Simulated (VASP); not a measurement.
# C (a cell with a defect) in VASP: further runs

Runs on C (a cell with a defect). Level: PBEsol. Tasks: single point.

Program: VASP 6.6.1. These are calculated values, not measurements. Logs are shortened: lines on timing, memory, paths and dates and some standing lists are left out, and cuts for length are marked.

### Step 1. The cell of the first run

The cell holds a defect, 15 atoms: a = 5.026 Å, b = 5.026 Å, c = 5.026 Å, α = 60.00°, β = 60.00°, γ = 60.00°.

### Step 2. Single point, PBEsol

INCAR

```
PREC     = Accurate       # precision mode
ENCUT    = 1000           # plane-wave cutoff, eV
EDIFF    = 1E-6           # SCF threshold, eV
ISMEAR   = 0              # smearing method
SIGMA    = 0.05           # smearing width, eV
LREAL    = Auto         
LASPH    = T              # aspherical terms in the spheres
NELM     = 120            # most SCF steps
ALGO     = Normal         # electronic algorithm
ISIF     = 2              # what is computed and relaxed
LWAVE    = F              # write WAVECAR
LCHARG   = T              # write CHGCAR
GGA      = PS             # functional
LELF     = T              # ELF
LVHAR    = T            
NBANDS   = 43             # bands
GGA_COMPAT= F
```

KPOINTS

```
regular mesh
0
Gamma
  6 6 6
```

POSCAR

```
C
1.0
    0.0000000000      3.5537981836     -3.5537981836
   -3.5537981836      0.0000000000     -3.5537981836
   -3.5537981836      3.5537981836      0.0000000000
C
15
Direct
    0.2500000000      0.7500000000      0.2500000000
    0.7500000000      0.2500000000      0.2500000000
    0.2500000000      0.2500000000      0.2500000000
    0.7500000000      0.7500000000      0.7500000000
    0.2500000000      0.7500000000      0.7500000000
    0.7500000000      0.2500000000      0.7500000000
    0.2500000000      0.2500000000      0.7500000000
    0.8750000000      0.3750000000      0.3750000000
    0.3750000000      0.3750000000      0.3750000000
    0.8638534069      0.8638534069      0.3035431863
    0.3750000000      0.8750000000      0.3750000000
    0.8750000000      0.3750000000      0.8750000000
    0.3750000000      0.3750000000      0.8750000000
    0.8750000000      0.8750000000      0.8750000000
    0.3750000000      0.8750000000      0.8750000000
```

Potentials or basis: VASP PAW PBE potentials, release 64 (C_h).

On the command line:

```
$ cat potpaw_PBE.64/C_h/POTCAR > POTCAR
$ mpirun -np 1 vasp_std > vasp.out
```

OUTCAR:

```text
PREC = Accurate
   ENCUT = 1000
   EDIFF = 1E-6
   ISMEAR = 0
   LREAL = Auto
   LASPH = T
   NELM = 120
   ISIF = 2
   GGA = PS

 ion  position               nearest neighbor table
   1  0.250  0.750  0.250-
   2  0.750  0.250  0.250-
   3  0.250  0.250  0.250-
   4  0.750  0.750  0.750-
   5  0.250  0.750  0.750-
   6  0.750  0.250  0.750-
   7  0.250  0.250  0.750-
   8  0.875  0.375  0.375-
   9  0.375  0.375  0.375-
  10  0.864  0.864  0.304-
  11  0.375  0.875  0.375-
  12  0.875  0.375  0.875-
  13  0.375  0.375  0.875-
  14  0.875  0.875  0.875-
  15  0.375  0.875  0.875-

  LATTYP: Found a face centered cubic cell.
 ALAT       =     7.1075963672

  Lattice vectors:

 A1 = (   0.0000000000,   3.5537981836,  -3.5537981836)
 A2 = (  -3.5537981836,   0.0000000000,  -3.5537981836)
 A3 = (  -3.5537981836,   3.5537981836,   0.0000000000)

Analysis of symmetry for initial positions (statically):
=====================================================================
 Subroutine PRICEL returns:
 Original cell was already a primitive cell.

 Routine SETGRP: Setting up the symmetry group for a
 face centered cubic supercell.

 Subroutine GETGRP returns: Found  2 space group operations
 (whereof  2 operations were pure point group operations)
 out of a pool of 48 trial point group operations.

The static configuration has the point symmetry C_1h.

Analysis of symmetry for dynamics (positions and initial velocities):
=====================================================================
 Subroutine PRICEL returns:
 Original cell was already a primitive cell.

 Routine SETGRP: Setting up the symmetry group for a
 face centered cubic supercell.

 Subroutine GETGRP returns: Found  2 space group operations
 (whereof  2 operations were pure point group operations)
 out of a pool of 48 trial point group operations.

The dynamic configuration has the point symmetry C_1h.

 Subroutine INISYM returns: Found  2 space group operations
 (whereof  2 operations are pure point group operations),
 and found     1 'primitive' translations

----------------------------------------------------------------------------------------

                                     Primitive cell

  volume of cell :      89.7653

  direct lattice vectors                    reciprocal lattice vectors
     0.000000000  3.553798184 -3.553798184     0.140694540  0.140694540 -0.140694540
    -3.553798184  0.000000000 -3.553798184    -0.140694540 -0.140694540 -0.140694540
    -3.553798184  3.553798184  0.000000000    -0.140694540  0.140694540  0.140694540

  length of vectors
     5.025829589  5.025829589  5.025829589     0.243690091  0.243690091  0.243690091

  position of ions in fractional coordinates (direct lattice)
     0.250000000  0.750000000  0.250000000
     0.750000000  0.250000000  0.250000000
     0.250000000  0.250000000  0.250000000
     0.750000000  0.750000000  0.750000000
     0.250000000  0.750000000  0.750000000
     0.750000000  0.250000000  0.750000000
     0.250000000  0.250000000  0.750000000
     0.875000000  0.375000000  0.375000000
     0.375000000  0.375000000  0.375000000
     0.863853407  0.863853407  0.303543186
     0.375000000  0.875000000  0.375000000
     0.875000000  0.375000000  0.875000000
     0.375000000  0.375000000  0.875000000
     0.875000000  0.875000000  0.875000000
     0.375000000  0.875000000  0.875000000

  ion indices of the primitive-cell ions
   primitive index   ion index
                 1           1
                 2           2
                 3           3
                 4           4
                 5           5
                 6           6
                 7           7
                 8           8
                 9           9
                10          10
                11          11
                12          12
                13          13
                14          14
                15          15

----------------------------------------------------------------------------------------

 KPOINTS: regular mesh

Automatic generation of k-mesh.
 Grid dimensions read from file:
 generate k-points for:    6    6    6

 Generating k-lattice:

  Cartesian coordinates                     Fractional coordinates (reciprocal lattice)
     0.023449090  0.023449090 -0.023449090     0.166666667  0.000000000  0.000000000
    -0.023449090 -0.023449090 -0.023449090     0.000000000  0.166666667  0.000000000
    -0.023449090  0.023449090  0.023449090     0.000000000  0.000000000  0.166666667

  Length of vectors
     0.040615015  0.040615015  0.040615015

  Shift w.r.t. Gamma in fractional coordinates (k-lattice)
     0.000000000  0.000000000  0.000000000

 Subroutine IBZKPT returns following result:
 ===========================================

 Found     68 irreducible k-points:

 Following reciprocal coordinates:
            Coordinates               Weight
  0.000000  0.000000  0.000000      1.000000
  0.166667  0.000000  0.000000      4.000000
  0.000000  0.000000  0.166667      2.000000
  0.166667  0.166667  0.166667      2.000000
  0.333333  0.000000  0.000000      4.000000
  0.000000  0.000000  0.333333      2.000000
[... 16 lines left out ...]
  0.166667  0.166667 -0.333333      2.000000
  0.500000  0.333333  0.500000      4.000000
 [... further k-points ...]
   k-points           NKPTS =     68   k-points in BZ     NKDIM =     68   number of bands    NBANDS=     43
   number of dos      NEDOS =    301   number of ions     NIONS =     15
   total plane-waves  NPLWV = 157464
   dimension x,y,z NGX =    54 NGY =   54 NGZ =   54
   dimension x,y,z NGXF=   108 NGYF=  108 NGZF=  108
   ions per type =              15
   NGX,Y,Z   is equivalent  to a cutoff of  17.86, 17.86, 17.86 a.u.
   NGXF,Y,Z  is equivalent  to a cutoff of  35.72, 35.72, 35.72 a.u.
 SYSTEM =  unknown system
   PREC   = accura    normal or accurate (medium, high low for compatibility)
   ISTART =      0    job   : 0-new  1-cont  2-samecut
   ICHARG =      2    charge: 1-file 2-atom 10-const
   ISPIN  =      1    spin polarized calculation?
   LNONCOLLINEAR =      F non collinear calculations
   LSORBIT =      F    spin-orbit coupling
   LASPH  =      T    aspherical Exc in radial PAW
   ENCUT  = 1000.0 eV  73.50 Ry    8.57 a.u.  12.96 12.96 12.96*2*pi/ulx,y,z
   NELM   =    120;   NELMIN=  2; NELMDL= -5     # of ELM steps
   EDIFF  = 0.1E-05   stopping-criterion for ELM
   LREAL  =      T    real-space projection
   EDIFFG = 0.1E-04   stopping-criterion for IOM
   NSW    =      0    number of steps for IOM
[... 5 lines left out ...]
   TEBEG  =    0.0;   TEEND  =   0.0 temperature during run
   PSTRESS=    0.0 pullay stress
   NELECT =      60.0000    total number of electrons
   NUPDOWN=      -1.0000    fix difference up-down
   EMIN   =  10.00;   EMAX   =-10.00  energy-range for DOS
   EFERMI =   0.00;   METHOD = LEGACY
   ISMEAR =     0;   SIGMA  =   0.05  broadening in eV -4-tet -1-fermi 0-gaus
   EFERMI_NEDOS =   21; number of points for ismear=-14 and -15
   IALGO  =     38    algorithm
   IMIX   =      4    mixing-type and parameters
     AMIX     =   0.40;   BMIX     =  1.00
     AMIX_MAG =   1.60;   BMIX_MAG =  1.00
  volume/ion in A,a.u.               =       5.98        40.38
  Fermi-wavevector in a.u.,A,eV,Ry     =   1.431383  2.704921 27.876392  2.048857
  Thomas-Fermi vector in A             =   2.551125
   LORBIT       =      0    0 simple, 1 ext, 2 COOP (PROOUT), +10 PAW based schemes
   GGA     = PS    functional components
   LHFCALC =     F    Hartree Fock is set to
   AEXX    =    0.0000 exact exchange contribution
   IVDW    =     0    specifies the selected vdW correction
   LEPSILON=     F    determine dielectric tensor
   LRPA    =     F    only Hartree local field effects (RPA)
 non-spin polarized calculation
 Gauss-broadening in eV      SIGMA  =   0.05
  energy-cutoff  :     1000.00
  volume of cell :       89.77
 maximum number of plane-waves:      6470
 NGX is ok and might be reduce to    54

 number of electron      60.0000000 magnetization

 Free energy of the ion-electron system (eV)
  ---------------------------------------------------
  ext. energy  EPLUGINS =         0.00000000
  ---------------------------------------------------
  free energy    TOTEN  =      -136.49491550 eV

  energy without entropy =     -136.49167341  energy(sigma->0) =     -136.49329446

 E-fermi :  10.6673     XC(G=0): -13.3484

 val. band max:       10.6593396481   @ k =   0.1667   0.1667   0.3333
 cond. band min:      10.6696810090   @ k =   0.1667  -0.1667  -0.1667
 fundamental gap:      0.0103413609
 Fermi energy:        10.6673455615

 k-point     1 :       0.0000    0.0000    0.0000
  band No.  band energies     occupation
      1     -10.9648      2.00000
      2      -5.4617      2.00000
      3      -5.4294      2.00000
      4      -5.2659      2.00000
      5      -4.3893      2.00000
      6      -3.2042      2.00000
[... 34 lines left out ...]
     41      16.4616      0.00000
     42      17.6439      0.00000

 k-point     2 :       0.1667    0.0000    0.0000
  band No.  band energies     occupation
      1     -10.7789      2.00000
      2      -6.4275      2.00000
      3      -5.4694      2.00000
      4      -5.3309      2.00000
      5      -4.7721      2.00000
      6      -3.6826      2.00000
[... 979 lines left out ...]
     41      18.8398      0.00000
     42      19.2763      0.00000

 k-point    24 :       0.5000    0.3333    0.5000
  band No.  band energies     occupation
      1      -9.4712      2.00000
      2      -8.7094      2.00000
      3      -6.6100      2.00000
      4      -5.9758      2.00000
      5      -5.2659      2.00000
      6      -4.0154      2.00000
[... 34 lines left out ...]
     41      18.9168      0.00000
     42      19.4559      0.00000

 [... further k-points ...]

 [bands above 42 left out]

------------------------ aborting loop because EDIFF is reached ----------------------------------------

  FORCE on cell =-STRESS in cart. coord.  units (eV):
  Direction    XX          YY          ZZ          XY          YZ          ZX
  --------------------------------------------------------------------------------------
  -------------------------------------------------------------------------------------
  Total       -7.4674380     -7.4674380     -2.0664879      5.5170204      5.1470442     -5.1470442
  in kB     -133.2827457   -133.2827457    -36.8837589     98.4706696     91.8671409    -91.8671416
  external PRESSURE =    -101.1497501 kB  Pullay stress =       0.0000000 kB

 VOLUME and BASIS-vectors are now :
 -----------------------------------------------------------------------------
  energy-cutoff  :     1000.00
  volume of cell :       89.77
      direct lattice vectors                 reciprocal lattice vectors
     0.000000000  3.553798184 -3.553798184     0.140694540  0.140694540 -0.140694540
    -3.553798184  0.000000000 -3.553798184    -0.140694540 -0.140694540 -0.140694540
    -3.553798184  3.553798184  0.000000000    -0.140694540  0.140694540  0.140694540

 POSITION                                       TOTAL-FORCE (eV/Angst)
 -----------------------------------------------------------------------------------
     -3.55380      1.77690     -3.55380         1.903165     -0.702422     -0.098276
     -1.77690      3.55380     -3.55380         0.702422     -1.903165     -0.098276
     -1.77690      1.77690     -1.77690        -0.063600      0.063600     -0.902298
     -5.33070      5.33070     -5.33070         0.029525     -0.029525      1.615728
     -5.33070      3.55380     -3.55380         0.173817      0.650692     -0.369897
     -3.55380      5.33070     -3.55380        -0.650692     -0.173817     -0.369897
     -3.55380      3.55380     -1.77690        -0.034072      0.034072      0.020704
     -2.66535      4.44225     -4.44225         2.255687      2.326402      2.663132
     -2.66535      2.66535     -2.66535        -0.017687      0.017687     -0.034717
     -4.14869      4.14869     -6.13992        -4.060930      4.060930     -1.186670
     -4.44225      2.66535     -4.44225        -2.326402     -2.255687      2.663132
     -4.44225      6.21915     -4.44225        -0.272520     -0.666406     -0.658740
     -4.44225      4.44225     -2.66535         0.066940     -0.066940      0.119160
     -6.21915      6.21915     -6.21915         1.627941     -1.627941     -2.704344
     -6.21915      4.44225     -4.44225         0.666406      0.272520     -0.658740
 -----------------------------------------------------------------------------------
    total drift:                               -0.000037      0.000037     -0.000100

  FREE ENERGIE OF THE ION-ELECTRON SYSTEM (eV)
  ---------------------------------------------------
  free  energy   TOTEN  =      -136.4949155012 eV

  energy  without entropy=     -136.4916734106  energy(sigma->0) =     -136.49329446
```

Wall time 19 min (1 thread of Intel Xeon Platinum 8488C (Sapphire Rapids), shared host); peak memory 0.64 GiB.

Results:

```
Free energy            : -136.4949 eV
Pressure               : -10.1 GPa
Largest force          : 5.864 eV/Å
Band gap on the k mesh : zero (bands 30 and 31 overlap by 2.31 eV)
```

Forces on the atoms (eV/Å):
```
C    1.903 -0.702 -0.098
C    0.702 -1.903 -0.098
C   -0.064  0.064 -0.902
C    0.030 -0.030  1.616
C    0.174  0.651 -0.370
C   -0.651 -0.174 -0.370
C   -0.034  0.034  0.021
C    2.256  2.326  2.663
C   -0.018  0.018 -0.035
C   -4.061  4.061 -1.187
C   -2.326 -2.256  2.663
C   -0.273 -0.666 -0.659
C    0.067 -0.067  0.119
C    1.628 -1.628 -2.704
C    0.666  0.273 -0.659
```

Stress tensor (GPa, compression positive):
```
-13.33   9.85  -9.19
  9.85 -13.33   9.19
 -9.19   9.19  -3.69
```

Caveat: the cell differs from its parent crystal (atoms taken out, atom 10 moved 0.250 of the way to it and -0.175 Å across, host rigid); the PAW data sets were made with another functional, which shifts forces and pressure a little.

[end of part 1 of 3]

The gap in the log of VASP goes by the Fermi energy; the results here count the filled bands.